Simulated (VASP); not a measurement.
Here is a VASP 6.6.1 calculation.

File INCAR:

```
PREC     = Accurate       # precision mode
ENCUT    = 600            # plane-wave cutoff, eV
EDIFF    = 1E-7           # SCF threshold, eV
ISMEAR   = 0              # smearing method
SIGMA    = 0.15           # smearing width, eV
LREAL    = F              # projectors in reciprocal space
LASPH    = T              # aspherical terms in the spheres
NELM     = 120            # most SCF steps
ALGO     = Normal         # electronic algorithm
ISIF     = 3              # what is computed and relaxed
LWAVE    = F              # write WAVECAR
LCHARG   = F              # write CHGCAR
GGA      = PE             # functional
IBRION   = 2              # ionic algorithm
NSW      = 36             # ionic steps
EDIFFG   = -0.08          # ionic threshold
GGA_COMPAT= F            
NELMIN   = 4
```

The input KPOINTS:

```
Automatic mesh
0
Gamma
  3 3 3
```

Contents of POSCAR:

```
Zr3AlN4
1.0
    4.6800000000      0.0000000000      0.0000000000
    0.0000000000      4.6800000000      0.0000000000
    0.0000000000      0.0000000000      4.6800000000
Zr Al N
3 1 4
Direct
    0.5000000000      0.0000000000      0.5000000000
    0.5000000000      0.5000000000      0.0000000000
    0.0000000000      0.5000000000      0.5000000000
    0.0000000000      0.0000000000      0.0000000000
    0.5000000000      0.0000000000      0.0000000000
    0.5000000000      0.5000000000      0.5000000000
    0.0000000000      0.5000000000      0.0000000000
    0.0000000000      0.0000000000      0.5000000000
```

Potentials or basis: VASP PAW PBE potentials, release 64 (Zr_sv, Al, N).

Launch:

```bash
$ cat potpaw_PBE.64/Zr_sv/POTCAR potpaw_PBE.64/Al/POTCAR potpaw_PBE.64/N/POTCAR > POTCAR
$ mpirun -np 1 vasp_std > vasp.out
```

(1) Estimate the space group after relaxing (to 0.1 Å).

(2) Estimate the relaxed volume.

(3) Estimate the relaxed cell.

Answers

(1) Pm-3m (No. 221).

(2) 11.66 Å³/atom.

(3) a = 4.535 Å, b = 4.535 Å, c = 4.535 Å, α = 90.00°, β = 90.00°, γ = 90.00°.

Caveat: the k points lie up to 0.46 Å⁻¹ apart in the final cell, too coarse for converged energies and pressures of a metal; an odd number of electrons without spin polarisation forces a metal; a magnetic or distorted state may lie lower.

The PBE cell relaxation behind this (8 atoms in its input) needed 2.6 min of wall time on one MPI rank of Intel Xeon (Emerald Rapids). The host was shared, so the time is rough.
